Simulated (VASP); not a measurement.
# CdS (F-43m) in VASP: elastic constants with r2SCAN

Aim: the elastic constants of CdS with r2SCAN.

Program: VASP 6.6.1. These are calculated values, not measurements. Logs are shortened: lines on timing, memory, paths and dates and some standing lists are left out, and cuts for length are marked.

## (1) The cell of the first run

Symmetry: F-43m, No. 216, cubic system. Conventional cell: a = 5.556 Å, b = 5.556 Å, c = 5.556 Å, α = 90.00°, β = 90.00°, γ = 90.00°. Within 3.2 Å of Cd (site symmetry -43m) lie 4 S at 2.41 Å. S (site symmetry -43m) has 4 Cd at 2.41 Å within 3.2 Å.

## (2) Elastic constants, r2SCAN

Input file INCAR:

```
SYSTEM = CdS
ALGO = Normal
EDIFF = 1E-8
ENCUT = 600
IBRION = 6
ISIF = 3
ISMEAR = 0
LASPH = .TRUE.
LCHARG = .FALSE.
LMIXTAU = .TRUE.
LREAL = .FALSE.
LWAVE = .FALSE.
METAGGA = R2SCAN
NBANDS = 16
NELM = 60
NFREE = 2
NSW = 1
POTIM = 0.015
PREC = Accurate
SIGMA = 0.01
```

Input file KPOINTS:

```
k-points
0
G
  6 6 6
  0 0 0
```

Input file POSCAR:

```
CdS
1.0
    0.0000000000      2.7777719264      2.7777719264
    2.7777719264      0.0000000000      2.7777719264
    2.7777719264      2.7777719264      0.0000000000
Cd S
1 1
Direct
    0.0000000000      0.0000000000      0.0000000000
    0.7500000000      0.7500000000      0.7500000000
```

Potentials or basis: VASP PAW PBE potentials, release 64 (Cd, S).

On the command line:

```console
cat potpaw_PBE.64/Cd/POTCAR potpaw_PBE.64/S/POTCAR > POTCAR
mpirun -np 1 vasp_std > vasp.out
```

OUTCAR:

```text
SYSTEM = CdS
   EDIFF = 1E-8
   ENCUT = 600
   IBRION = 6
   ISIF = 3
   ISMEAR = 0
   LASPH = .TRUE.
   LREAL = .FALSE.
   METAGGA = R2SCAN
   NELM = 60
   NFREE = 2
   NSW = 1
   POTIM = 0.015
   PREC = Accurate

 ion  position               nearest neighbor table
   1  0.000  0.000  0.000-   2 2.41   2 2.41   2 2.41   2 2.41
   2  0.750  0.750  0.750-   1 2.41   1 2.41   1 2.41   1 2.41

  LATTYP: Found a face centered cubic cell.
 ALAT       =     5.5555438528

  Lattice vectors:

 A1 = (   0.0000000000,   2.7777719264,   2.7777719264)
 A2 = (   2.7777719264,   0.0000000000,   2.7777719264)
 A3 = (   2.7777719264,   2.7777719264,   0.0000000000)

Analysis of symmetry for initial positions (statically):
=====================================================================
 Subroutine PRICEL returns:
 Original cell was already a primitive cell.

 Routine SETGRP: Setting up the symmetry group for a
 face centered cubic supercell.

 Subroutine GETGRP returns: Found 24 space group operations
 (whereof 24 operations were pure point group operations)
 out of a pool of 48 trial point group operations.

The static configuration has the point symmetry T_d .

Analysis of symmetry for dynamics (positions and initial velocities):
=====================================================================
 Subroutine PRICEL returns:
 Original cell was already a primitive cell.

 Routine SETGRP: Setting up the symmetry group for a
 face centered cubic supercell.

 Subroutine GETGRP returns: Found 24 space group operations
 (whereof 24 operations were pure point group operations)
 out of a pool of 48 trial point group operations.

The dynamic configuration has the point symmetry T_d .

 Subroutine INISYM returns: Found 24 space group operations
 (whereof 24 operations are pure point group operations),
 and found     1 'primitive' translations

----------------------------------------------------------------------------------------

                                     Primitive cell

  volume of cell :      42.8667

  direct lattice vectors                    reciprocal lattice vectors
     0.000000000  2.777771926  2.777771926    -0.180000379  0.180000379  0.180000379
     2.777771926  0.000000000  2.777771926     0.180000379 -0.180000379  0.180000379
     2.777771926  2.777771926  0.000000000     0.180000379  0.180000379 -0.180000379

  length of vectors
     3.928362731  3.928362731  3.928362731     0.311769802  0.311769802  0.311769802

  position of ions in fractional coordinates (direct lattice)
     0.000000000  0.000000000  0.000000000
     0.750000000  0.750000000  0.750000000

  ion indices of the primitive-cell ions
   primitive index   ion index
                 1           1
                 2           2

----------------------------------------------------------------------------------------

 KPOINTS: k-points

Automatic generation of k-mesh.
 Grid dimensions read from file:
 generate k-points for:    6    6    6

 Generating k-lattice:

  Cartesian coordinates                     Fractional coordinates (reciprocal lattice)
    -0.030000063  0.030000063  0.030000063     0.166666667  0.000000000  0.000000000
[... 88 lines left out ...]

--------------------------------------- Ionic step        1  -------------------------------------------

 number of electron      18.0000001 magnetization

 Free energy of the ion-electron system (eV)
  ---------------------------------------------------
  ext. energy  EPLUGINS =         0.00000000
  ---------------------------------------------------
  free energy    TOTEN  =       -29.34489068 eV

  energy without entropy =      -29.34489068  energy(sigma->0) =      -29.34489068

------------------------ aborting loop because EDIFF is reached ----------------------------------------

  FORCE on cell =-STRESS in cart. coord.  units (eV):
  Direction    XX          YY          ZZ          XY          YZ          ZX
  --------------------------------------------------------------------------------------
  -------------------------------------------------------------------------------------
  Total        4.1616125      4.1616125      4.1616125      0.0000000      0.0000000     -0.0000000
  in kB      155.5437154    155.5437154    155.5437154      0.0000000      0.0000000     -0.0000000
  external PRESSURE =     155.5437154 kB  Pullay stress =       0.0000000 kB
[... 89 lines left out ...]
  FREE ENERGIE OF THE ION-ELECTRON SYSTEM (eV)
  ---------------------------------------------------
  free  energy   TOTEN  =       -29.2787230401 eV

  energy  without entropy=      -29.2787230401  energy(sigma->0) =      -29.27872304

[... ionic steps 4 to 14 ...]

--------------------------------------- Ionic step       15  -------------------------------------------

 number of electron      18.0000001 magnetization

------------------------ aborting loop because EDIFF is reached ----------------------------------------
[... 67 lines left out ...]
--------------------------------------- Ionic step       17  -------------------------------------------

 number of electron      18.0000001 magnetization

 Free energy of the ion-electron system (eV)
  ---------------------------------------------------
  ext. energy  EPLUGINS =         0.00000000
  ---------------------------------------------------
  free energy    TOTEN  =       -29.34391846 eV

  energy without entropy =      -29.34391846  energy(sigma->0) =      -29.34391846

 E-fermi :   2.5863     XC(G=0): -10.4851

 val. band max:        2.4627434295   @ k =   0.0000   0.0000   0.0000
 cond. band min:       4.3731023685   @ k =   0.0000   0.0000   0.0000
 fundamental gap:      1.9103589390
 Fermi energy:         2.5862592954

 k-point     1 :       0.0000    0.0000    0.0000
  band No.  band energies     occupation
      1     -11.4810      2.00000
      2      -6.2243      2.00000
      3      -6.2080      2.00000
      4      -6.1918      2.00000
      5      -5.4465      2.00000
      6      -5.4464      2.00000
[... 433 lines left out ...]
      3      -5.9202      2.00000
      4      -5.5185      2.00000
      5      -5.3768      2.00000
      6      -4.9127      2.00000
[... 8 lines left out ...]
     15      16.0035      0.00000
     16      16.5184      0.00000

 [... further k-points ...]
[... 5 lines left out ...]
  --------------------------------------------------------------------------------------
  -------------------------------------------------------------------------------------
  Total        4.1610800      4.1655104      4.1655104      0.0000000     -0.2148771      0.0000000
  in kB      155.5238130    155.6894052    155.6894052      0.0000000     -8.0312088      0.0000000
  external PRESSURE =     155.6342078 kB  Pullay stress =       0.0000000 kB
[... 17 lines left out ...]
  FREE ENERGIE OF THE ION-ELECTRON SYSTEM (eV)
  ---------------------------------------------------
  free  energy   TOTEN  =       -29.3439184603 eV

  energy  without entropy=      -29.3439184603  energy(sigma->0) =      -29.34391846

 INTERNAL STRAIN TENSORS FROM STRAINED CELLS
 ============================================

 INTERNAL STRAIN TENSOR FOR ION    1 for displacements in x,y,z  (eV/Angst):
          X           Y           Z          XY          YZ          ZX
  --------------------------------------------------------------------------------
  x     0.00000     0.00000     0.00000     0.00000   -14.29748     0.00000
  y    -0.00000    -0.00000     0.00000     0.00000     0.00000   -14.29740
  z    -0.00000    -0.00000    -0.00000   -14.29733     0.00000     0.00000

 INTERNAL STRAIN TENSORS FROM DISPLACED ATOMS
 ============================================

 INTERNAL STRAIN TENSOR FOR ION    1 for displacements in x,y,z  (eV/Angst):
          X           Y           Z          XY          YZ          ZX
  --------------------------------------------------------------------------------
  x     0.00000     0.00000     0.00000     0.00000   -14.31013     0.00000
  y    -0.00000     0.00000    -0.00000     0.00000     0.00000   -14.31013
  z     0.00000     0.00000     0.00000   -14.31013     0.00000     0.00000

 INTERNAL STRAIN TENSOR FOR ION    2 for displacements in x,y,z  (eV/Angst):
          X           Y           Z          XY          YZ          ZX
  --------------------------------------------------------------------------------
  x     0.00000     0.00000     0.00000     0.00000    14.32430     0.00000
  y     0.00000     0.00000     0.00000     0.00000     0.00000    14.32430
  z     0.00000     0.00000     0.00000    14.32430     0.00000     0.00000

 Eigenvectors and eigenvalues of the dynamical matrix
 ----------------------------------------------------

   1 f  =    9.204954 THz    57.836433 2PiTHz  307.044222 cm-1    38.068615 meV
             X         Y         Z           dx          dy          dz
      0.000000  0.000000  0.000000     0.000000    0.471059    0.000000
      4.166658  4.166658  4.166658     0.000000   -0.882102    0.000000
[... 21 lines left out ...]
   6 f/i=    0.000544 THz     0.003417 2PiTHz    0.018142 cm-1     0.002249 meV
             X         Y         Z           dx          dy          dz
      0.000000  0.000000  0.000000     0.000000    0.000000    0.882102
      4.166658  4.166658  4.166658     0.000000    0.000000    0.471059

--------------------------------------------------------------------------------------------------------

 ELASTIC MODULI CONTR FROM IONIC RELAXATION (kBar)
 Direction    XX          YY          ZZ          XY          YZ          ZX
 --------------------------------------------------------------------------------
 XX          -0.0000     -0.0000     -0.0000      0.0000      0.0000     -0.0000
 YY          -0.0000     -0.0000     -0.0000      0.0000      0.0000      0.0000
 ZZ          -0.0000     -0.0000     -0.0000      0.0000      0.0000     -0.0000
 XY           0.0000      0.0000      0.0000   -885.8201      0.0000      0.0000
 YZ           0.0000      0.0000      0.0000      0.0000   -885.8201      0.0000
 ZX          -0.0000      0.0000     -0.0000      0.0000      0.0000   -885.8201
 --------------------------------------------------------------------------------

 TOTAL ELASTIC MODULI (kBar)
 Direction    XX          YY          ZZ          XY          YZ          ZX
 --------------------------------------------------------------------------------
 XX        1085.9269   1089.3897   1089.3897      0.0000      0.0000     -0.0000
 YY        1089.3897   1085.9269   1089.3897      0.0000      0.0000      0.0000
 ZZ        1089.3897   1089.3897   1085.9269     -0.0000      0.0000      0.0000
 XY           0.0000      0.0000     -0.0000     83.7057     -0.0000      0.0000
 YZ           0.0000      0.0000      0.0000     -0.0000     83.7057     -0.0000
 ZX          -0.0000      0.0000      0.0000      0.0000     -0.0000     83.7057
 --------------------------------------------------------------------------------
```

It took 29 min on 1 thread of Intel Xeon Platinum 8259CL at 2.50GHz (Skylake/Cascade Lake), shared host; peak memory 0.26 GiB.

Results:

* Elastic constants C11, C12, C44: 124, 124, 8 GPa
* Voigt bulk modulus: 124 GPa
* Highest phonon frequency at Γ, LO-TO splitting left out: 307 cm⁻¹

Phonon frequencies in cm⁻¹ (negative: imaginary):
```
              q point        frequencies
(0.000, 0.000, 0.000)  0 0 0 307 307 307
```

Elastic tensor in Voigt notation (GPa, in the Cartesian axes of the cell as first typed):
```
124 124 124   0   0   0
124 124 124   0   0   0
124 124 124   0   0   0
  0   0   0   8   0   0
  0   0   0   0   8   0
  0   0   0   0   0   8
```

Clamped-ion elastic tensor (GPa):
```
124 124 124   0   0   0
124 124 124   0   0   0
124 124 124   0   0   0
  0   0   0  97   0   0
  0   0   0   0  97   0
  0   0   0   0   0  97
```

On the elastic constants: the cell is under a pressure of 15.6 GPa, the mean of the first three numbers on the first "in kB" line of OUTCAR. By convention, VASP's IBRION = 6 tables give the curvature of the energy in logarithmic strain, while the moduli and stability follow from the slopes of stress against strain. In a stressed cell the two differ by the pressure in the nine constants of the upper-left block (C11, C12, …, C33). So 15.6 GPa was added to those nine, and the others, such as C44, are unchanged. That makes C11 124 GPa in place of 109, and the Voigt bulk modulus 124 GPa in place of 109. The table in the OUTCAR excerpt is as VASP printed it.

Caveat: the cell is under stress, which shifts elastic constants; the elastic tensor has a negative eigenvalue, so either the cell is unstable as it stands or the mesh is too thin; the PAW data sets were made with another functional, which shifts forces and pressure a little.
